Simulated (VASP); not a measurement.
Here is a VASP 6.6.1 calculation.

INCAR

```
PREC = Accurate ; ENCUT = 520
EDIFF = 1E-7 ; ISMEAR = 0
SIGMA = 0.01 ; LREAL = Auto
LASPH = T ; NELM = 100
ALGO = Normal ; ISIF = 2
LWAVE = F ; LCHARG = F
GGA = PE ; NBANDS = 87
NELECT = 128.0
```

File KPOINTS:

```
Automatic mesh
0
Gamma
  2 2 2
  0.5 0.5 0.5
```

The input POSCAR:

```
Al15P17
1.0
   -5.5073398843      5.5073398843     -5.5073398843
    5.5073398843     -5.5073398843     -5.5073398843
   -5.5073398843     -5.5073398843      5.5073398843
P Al
17 15
Direct
    0.5000000000      0.2500000000      0.2500000000
    0.5000000000      0.0127295732      0.2500000000
    0.2500291543      0.0000291543      0.5037429556
   -0.0037138013     -0.0037429556      0.7462861987
    0.7499708457      0.7537138013      0.2500000000
    0.7537429556      0.0000291543      0.0000291543
    0.5000000000      0.7537138013      0.4999708457
    0.2462570444      0.7462861987      0.7462861987
    0.0037138013      0.4999708457      0.2500000000
   -0.0037138013      0.7462861987     -0.0037429556
    0.7372704268      0.4872704268      0.4872704268
    0.5000000000      0.4999708457      0.7537138013
    0.2627295732      0.2500000000      0.2500000000
    0.2500291543      0.5037429556      0.0000291543
    0.0037138013      0.2500000000      0.4999708457
    0.7499708457      0.2500000000      0.7537138013
    0.5000000000      0.2500000000      0.0127295732
    0.2561249589      0.2500000000      0.5059547884
    0.0000000000      0.2500000000      0.7500000000
    0.7559547884      0.0061249589      0.2500000000
    0.7559547884      0.2500000000      0.0061249589
    0.5000000000      0.0061249589      0.5059547884
    0.2440452116     -0.0059547884      0.7501701705
    0.0000000000      0.7500000000      0.2500000000
    1.0001701705      0.9940452116      0.9940452116
    0.7438750411      0.7498298295      0.4938750411
    0.5000000000      0.7500000000      0.7500000000
    0.2561249589      0.5059547884      0.2500000000
    0.2440452116      0.7501701705     -0.0059547884
   -0.0001701705      0.4938750411      0.4938750411
    0.7438750411      0.4938750411      0.7498298295
    0.5000000000      0.5059547884      0.0061249589
```

Potentials or basis: VASP PAW PBE potentials, release 64 (P, Al).

The run is started by

```bash
$ cat potpaw_PBE.64/P/POTCAR potpaw_PBE.64/Al/POTCAR > POTCAR
$ mpirun -np 1 vasp_std > vasp.out
```

Predict the largest force.

0.021 eV/Å.

Forces on the atoms (eV/Å):
```
P    0.000  0.000  0.000
P   -0.001  0.001  0.001
P    0.006  0.006 -0.010
P   -0.010 -0.006 -0.006
P   -0.006  0.006  0.010
P    0.006 -0.010  0.006
P   -0.006  0.010  0.006
P   -0.006 -0.010 -0.006
P    0.006 -0.006  0.010
P   -0.006 -0.006 -0.010
P   -0.001 -0.001 -0.001
P    0.006  0.010 -0.006
P    0.001 -0.001  0.001
P   -0.010  0.006  0.006
P    0.010 -0.006  0.006
P    0.010  0.006 -0.006
P    0.001  0.001 -0.001
Al   0.020  0.003 -0.003
Al   0.000  0.000  0.000
Al   0.003 -0.003  0.020
Al   0.020 -0.003  0.003
Al   0.003  0.020 -0.003
Al  -0.003 -0.003 -0.020
Al   0.000  0.000  0.000
Al  -0.003 -0.020 -0.003
Al  -0.020  0.003  0.003
Al   0.000  0.000  0.000
Al  -0.003  0.003  0.020
Al  -0.020 -0.003 -0.003
Al   0.003 -0.020  0.003
Al   0.003  0.003 -0.020
Al  -0.003  0.020  0.003
```

Caveat: the cell carries a net charge on a neutralising background, which shifts energy and pressure.

The PBE single point behind this (32 atoms in its input) took 4.6 min of wall time on one MPI rank of Intel Xeon Platinum 8488C (Sapphire Rapids). The host was shared with other jobs, which can slow a run.
